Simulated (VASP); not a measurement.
# Se (Im-3m) in VASP: further runs

Se is run at these levels: PBEsol; tasks: single point, relaxation of cell and atoms.

Everything below comes from runs of VASP 6.6.1. Logs are shortened: lines on timing, memory, paths and dates and some standing lists are left out, and cuts for length are marked.

### 1 The cell of the first run

The structure is cubic, space group Im-3m (No. 229). Conventional cell: a = 2.828 Å, b = 2.828 Å, c = 2.828 Å, α = 90.00°, β = 90.00°, γ = 90.00°. Se (site symmetry m-3m) has 14 Se at 2.45 to 2.83 Å within 3.2 Å.

This isn't the form of Se at room conditions, which is trigonal, of chains.

### 2 Single point, PBEsol

File INCAR:

```
ALGO = Normal
EDIFF = 1E-6
ENCUT = 520
GGA = PS
ISIF = 2
ISMEAR = 0
LASPH = True
LCHARG = True
LELF = True
LREAL = False
LVHAR = True
LWAVE = False
NBANDS = 9
NELM = 100
PREC = Accurate
SIGMA = 0.03
```

File KPOINTS:

```
k-points
0
Gamma
  30 30 30
```

File POSCAR:

```
Se
1.0
   -1.4137988497      1.4137988497      1.4137988497
    1.4137988497     -1.4137988497      1.4137988497
    1.4137988497      1.4137988497     -1.4137988497
Se
1
Direct
    0.0000000000      0.0000000000      0.0000000000
```

Potentials or basis: VASP PAW PBE potentials, release 64 (Se).

On the command line:

```console
$ cat potpaw_PBE.64/Se/POTCAR > POTCAR
$ mpirun -np 1 vasp_std > vasp.out
```

OUTCAR:

```text
EDIFF = 1E-6
   ENCUT = 520
   GGA = PS
   ISIF = 2
   ISMEAR = 0
   LASPH = True
   LREAL = False
   NELM = 100
   PREC = Accurate

 ion  position               nearest neighbor table
   1  0.000  0.000  0.000-

  LATTYP: Found a body centered cubic cell.
 ALAT       =     2.8275976994

  Lattice vectors:

 A1 = (  -1.4137988497,   1.4137988497,   1.4137988497)
 A2 = (   1.4137988497,  -1.4137988497,   1.4137988497)
 A3 = (   1.4137988497,   1.4137988497,  -1.4137988497)

Analysis of symmetry for initial positions (statically):
=====================================================================
 Subroutine PRICEL returns:
 Original cell was already a primitive cell.

 Routine SETGRP: Setting up the symmetry group for a
 body centered cubic supercell.

 Subroutine GETGRP returns: Found 48 space group operations
 (whereof 48 operations were pure point group operations)
 out of a pool of 48 trial point group operations.

The static configuration has the point symmetry O_h .

Analysis of symmetry for dynamics (positions and initial velocities):
=====================================================================
 Subroutine PRICEL returns:
 Original cell was already a primitive cell.

 Routine SETGRP: Setting up the symmetry group for a
 body centered cubic supercell.

 Subroutine GETGRP returns: Found 48 space group operations
 (whereof 48 operations were pure point group operations)
 out of a pool of 48 trial point group operations.

The dynamic configuration has the point symmetry O_h .

 Subroutine INISYM returns: Found 48 space group operations
 (whereof 48 operations are pure point group operations),
 and found     1 'primitive' translations

----------------------------------------------------------------------------------------

                                     Primitive cell

  volume of cell :      11.3038

  direct lattice vectors                    reciprocal lattice vectors
    -1.413798850  1.413798850  1.413798850     0.000000000  0.353657099  0.353657099
     1.413798850 -1.413798850  1.413798850     0.353657099  0.000000000  0.353657099
     1.413798850  1.413798850 -1.413798850     0.353657099  0.353657099  0.000000000

  length of vectors
     2.448771439  2.448771439  2.448771439     0.500146666  0.500146666  0.500146666

[... 73 lines left out ...]
   LNONCOLLINEAR =      F non collinear calculations
   LSORBIT =      F    spin-orbit coupling
   LASPH  =      T    aspherical Exc in radial PAW
   ENCUT  =  520.0 eV  38.22 Ry    6.18 a.u.   4.55  4.55  4.55*2*pi/ulx,y,z
   NELM   =    100;   NELMIN=  2; NELMDL= -5     # of ELM steps
   EDIFF  = 0.1E-05   stopping-criterion for ELM
   LREAL  =      F    real-space projection
   EDIFFG = 0.1E-04   stopping-criterion for IOM
   NSW    =      0    number of steps for IOM
   IBRION =     -1    ionic relax: 0-MD 1-quasi-New 2-CG
   NFREE  =      0    steps in history (QN), initial steepest desc. (CG)
   ISIF   =      2    stress and relaxation
   ISYM   =      2    0-nonsym 1-usesym 2-fastsym
   POTIM  = 0.5000    time-step for ionic-motion
   TEBEG  =    0.0;   TEEND  =   0.0 temperature during run
   PSTRESS=    0.0 pullay stress
   NELECT =       6.0000    total number of electrons
   NUPDOWN=      -1.0000    fix difference up-down
   EMIN   =  10.00;   EMAX   =-10.00  energy-range for DOS
   EFERMI =   0.00;   METHOD = LEGACY
   ISMEAR =     0;   SIGMA  =   0.03  broadening in eV -4-tet -1-fermi 0-gaus
   EFERMI_NEDOS =   21; number of points for ismear=-14 and -15
   IALGO  =     38    algorithm
   IMIX   =      4    mixing-type and parameters
     AMIX     =   0.40;   BMIX     =  1.00
     AMIX_MAG =   1.60;   BMIX_MAG =  1.00
  volume/ion in A,a.u.               =      11.30        76.28
  Fermi-wavevector in a.u.,A,eV,Ry     =   1.325514  2.504858 23.905262  1.756987
  Thomas-Fermi vector in A             =   2.454969
   LORBIT       =      0    0 simple, 1 ext, 2 COOP (PROOUT), +10 PAW based schemes
   GGA     = PS    functional components
   LHFCALC =     F    Hartree Fock is set to
   AEXX    =    0.0000 exact exchange contribution
   IVDW    =     0    specifies the selected vdW correction
   LEPSILON=     F    determine dielectric tensor
   LRPA    =     F    only Hartree local field effects (RPA)
 non-spin polarized calculation
 Gauss-broadening in eV      SIGMA  =   0.03
  energy-cutoff  :      520.00
  volume of cell :       11.30
 maximum number of plane-waves:       321
   NGX =  9   NGY =  9   NGZ =  9

 number of electron       6.0000000 magnetization

 Free energy of the ion-electron system (eV)
  ---------------------------------------------------
  ext. energy  EPLUGINS =         0.00000000
  ---------------------------------------------------
  free energy    TOTEN  =        -1.07905179 eV

  energy without entropy =       -1.07882911  energy(sigma->0) =       -1.07894045

 E-fermi :  14.8616     XC(G=0): -13.5215

 val. band max:       14.8563043570   @ k =  -0.2333   0.2667   0.1333
 cond. band min:      14.8652468426   @ k =  -0.3667   0.4667   0.2333
 fundamental gap:      0.0089424856
 Fermi energy:        14.8615917624

 k-point     1 :       0.0000    0.0000    0.0000
  band No.  band energies     occupation
      1      -8.8751      2.00000
      2      22.1945      0.00000
      3      22.1945      0.00000
      4      22.1945      0.00000
      5      28.8069      0.00000
      6      28.8069      0.00000
      7      28.8069      0.00000
      8      32.5413      0.00000
      9      32.5413      0.00000
[... 265 lines left out ...]
 k-point    24 :       0.2667    0.0333   -0.0000
  band No.  band energies     occupation
      1      -5.8601      2.00000
      2      10.2726      2.00000
      3      16.8693      0.00000
      4      19.6453      0.00000
      5      23.9628      0.00000
      6      24.5657      0.00000
      7      31.5850      0.00000
      8      34.2484      0.00000
      9      38.7082      0.00000

 [... further k-points ...]
[... 5 lines left out ...]
  --------------------------------------------------------------------------------------
  -------------------------------------------------------------------------------------
  Total       10.6237547     10.6237547     10.6237547     -0.0000000     -0.0000000      0.0000000
  in kB     1505.7946573   1505.7946573   1505.7946573     -0.0000000     -0.0000000      0.0000000
  external PRESSURE =    1505.7946573 kB  Pullay stress =       0.0000000 kB

 VOLUME and BASIS-vectors are now :
 -----------------------------------------------------------------------------
  energy-cutoff  :      520.00
  volume of cell :       11.30
      direct lattice vectors                 reciprocal lattice vectors
    -1.413798850  1.413798850  1.413798850     0.000000000  0.353657099  0.353657099
     1.413798850 -1.413798850  1.413798850     0.353657099  0.000000000  0.353657099
     1.413798850  1.413798850 -1.413798850     0.353657099  0.353657099  0.000000000

 POSITION                                       TOTAL-FORCE (eV/Angst)
 -----------------------------------------------------------------------------------
      0.00000      0.00000      0.00000         0.000000      0.000000      0.000000
 -----------------------------------------------------------------------------------
    total drift:                                0.000000      0.000000      0.000000

  FREE ENERGIE OF THE ION-ELECTRON SYSTEM (eV)
  ---------------------------------------------------
  free  energy   TOTEN  =        -1.0790517928 eV

  energy  without entropy=       -1.0788291140  energy(sigma->0) =       -1.07894045
```

OSZICAR:

```text
N       E                     dE             d eps       ncg     rms          rms(c)
DAV:   1     0.101612177492E+02    0.10161E+02   -0.34004E+03 14002   0.612E+02
DAV:   2    -0.946612135385E+00   -0.11108E+02   -0.10696E+02 18885   0.831E+01
DAV:   3    -0.110813686360E+01   -0.16152E+00   -0.16074E+00 16171   0.834E+00
DAV:   4    -0.110827917829E+01   -0.14231E-03   -0.14231E-03 17942   0.240E-01
DAV:   5    -0.110827921000E+01   -0.31715E-07   -0.28996E-07 15623   0.321E-03    0.106E+01
DAV:   6    -0.108919081172E+01    0.19088E-01   -0.22201E-03 16465   0.315E-01    0.639E+00
DAV:   7    -0.107910294929E+01    0.10088E-01   -0.39817E-03 16946   0.450E-01    0.633E-02
DAV:   8    -0.107905423948E+01    0.48710E-04   -0.66422E-05 15132   0.521E-02    0.162E-02
DAV:   9    -0.107905204844E+01    0.21910E-05   -0.47127E-06 17852   0.130E-02    0.421E-03
DAV:  10    -0.107905179277E+01    0.25567E-06   -0.28775E-08  8009   0.167E-03
   1 F= -.10790518E+01 E0= -.10789405E+01  d E =-.222679E-03
```

stdout:

```text
POSCAR found type information on POSCAR Se
 POSCAR found :  1 types and       1 ions
 scaLAPACK will be used
 -----------------------------------------------------------------------------
|                                                                             |
|                                                                             |
|     You enforced a specific xc type in the INCAR file but a different       |
|     I HOPE YOU KNOW WHAT YOU ARE DOING!                                     |
|                                                                             |
 -----------------------------------------------------------------------------

 LDA part: xc-table for (Slater+PW92), standard interpolation
 POSCAR, INCAR and KPOINTS ok, starting setup
 FFT: planning ... GRIDC
 FFT: planning ... GRID_SOFT
 FFT: planning ... GRID
 WAVECAR not read
 entering main loop
```

Run time: 40 s. Hardware: 1 thread of Intel Xeon Platinum 8259CL at 2.50GHz (Skylake/Cascade Lake), shared host; peak memory 0.18 GiB.

What came out:

* Free energy: -1.0791 eV
* Pressure: 150.6 GPa
* Band gap on the k mesh: zero (bands 3 and 4 overlap by 14.96 eV)

Caveat: the cell stands under pressure; the PAW data sets were made with another functional, which shifts forces and pressure a little.

### 3 Relaxation of cell and atoms, PBEsol, target pressure 148 GPa, at which the enthalpy is minimised

File INCAR:

```
ALGO = Normal
EDIFF = 1E-6
EDIFFG = -0.002
ENCUT = 600
GGA = PS
IBRION = 2
ISIF = 3
ISMEAR = 0
LASPH = T
LCHARG = F
LREAL = F
LWAVE = F
NELM = 100
NSW = 100
PREC = Accurate
PSTRESS = 1480.0
SIGMA = 0.03
```

KPOINTS is that of step 2.

File POSCAR:

```
Se
1.0
   -1.4131868821      1.4131868821      1.4131868821
    1.4131868821     -1.4131868821      1.4131868821
    1.4131868821      1.4131868821     -1.4131868821
Se
1
Direct
    0.0000000000      0.0000000000      0.0000000000
```

Potentials or basis: VASP PAW PBE potentials, release 64 (Se).

On the command line:

```console
$ cat potpaw_PBE.64/Se/POTCAR > POTCAR
$ mpirun -np 1 vasp_std > vasp.out
```

Run time: 72 s. Hardware: 1 thread of Intel Xeon Platinum 8259CL at 2.50GHz (Skylake/Cascade Lake), shared host; peak memory 0.2 GiB.

Results (log left out):

```yaml
Free_energy: -1.1248 eV
Relaxed_volume: 11.35 Å³/atom
Relaxed_cell: a = 2.452 Å, b = 2.452 Å, c = 2.452 Å, α = 109.47°, β = 109.47°, γ = 109.47°
Space_group_after_relaxing_to_0.1_Å: Im-3m (No. 229)
Energy_change_on_relaxing_the_run_minimises_the_enthalpy: -59.3 meV/atom
Ionic_steps: 3
Pressure_after_relaxing: 148.0 GPa
Band_gap_on_the_k_mesh: zero (bands 3 and 4 overlap by 14.87 eV)
```

Step by step:
```
step  energy change (eV)  largest force (eV/Å)  pressure (GPa)  volume (Å³)
   1              0.0000                0.0000          151.35        11.29
   2             -0.3435                0.0000          131.51        11.68
   3             -0.0593                0.0000          147.99        11.35
```

Final structure:
```yaml
crystal:
  lattice:
    - [-1.41583, 1.41583, 1.41583]
    - [1.41583, -1.41583, 1.41583]
    - [1.41583, 1.41583, -1.41583]
  atoms:
    - { symbol: Se, position: [0.00000, 0.00000, 0.00000] }
```

Levels at points of the mesh, in eV from the Fermi level:
| k point | band 1 | band 2 | band 3 | band 4 | band 5 | band 6 | band 7 |
| --- | --- | --- | --- | --- | --- | --- | --- |
| (0.00, 0.00, 0.00) | -23.66 | 7.29 | 7.29 | 7.29 | 13.93 | 13.93 | 13.93 |
| (0.50, 0.00, 0.00) | -15.49 | -13.02 | 0.44 | 3.88 | 7.28 | 7.92 | 21.78 |
| (0.50, 0.50, 0.50) | -8.04 | -6.32 | -6.32 | -6.32 | 0.35 | 0.35 | 29.96 |

Caveat: the cell is relaxed towards a set pressure, so the run minimises the enthalpy, not the energy; the PAW data sets were made with another functional, which shifts forces and pressure a little.

(Part 1 of 2 ends here.)
